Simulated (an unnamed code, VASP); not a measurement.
Hf3SiMo: VASP beside the unnamed code

```xyz
5
Lattice="4.9142 0.0000 0.0000 0.0000 6.1297 0.0000 0.0000 0.0000 4.8504" Properties=species:S:1:pos:R:3 pbc="T T T"
Hf    2.4571    1.4565    0.0000
Hf    2.4571    4.6732    0.0000
Hf    0.0000    0.0000    0.0000
Si    2.4571    0.0000    2.4252
Mo    0.0000    0.0000    2.4252
```

Alike in both runs: functional PBE; k mesh 4 × 4 × 4; occupations gaussian, width 0.1 eV; no spin polarisation.

The unnamed code relaxed the structure, and its values are those at the end. VASP's run is a single point on that final structure, the one shown.

|  | VASP | unnamed code |
| --- | --- | --- |
| version | VASP 6.6.1 | unnamed code |
| potentials or method | VASP PAW PBE potentials, release 64 (Hf_pv, Si, Mo_sv) | scalar-relativistic, plane waves, PAW |
| plane-wave cutoff (eV) | 520 | 420 |
| valence electrons in the cell | 48 | 96 |

|  | VASP | unnamed code | unnamed code less VASP |
| --- | --- | --- | --- |
| gap on the k mesh at the Fermi level (eV) | none | none | - |
| pressure (GPa) | -0.2 | 0.0 | +0.22 |
| rms of the force components (eV/Å) | 0.011 | 0.010 | -0.0003 |

A gap of «none» marks a metal or a gap that the smearing closes. The functional is the same, so the differences come from potentials, cutoffs and numerics. VASP's potentials hold 48 valence electrons a cell and the unnamed code's 96, so a difference there can come from the potentials and not from the codes.

Neither program's run includes spin-orbit coupling.

How long it took:

|  | VASP | unnamed code |
| --- | --- | --- |
| wall time | not given | 147 s |
| run on | 1 core | 1 thread |
| processor | AMD EPYC 9R45 (Zen 5) | Arm Neoverse V2 |
| launch command | `mpirun -np 1 vasp_std > vasp.out` | `dft run input.yaml --threads 1 --pin off --max-ram 2560MiB --backend cpu --events-out ev --progress --plain --runs-dir out` |

Each run was timed once on a shared host, so it is rough. The unnamed code's time covers its whole relaxation, of 11 steps. The unnamed code was a development build.
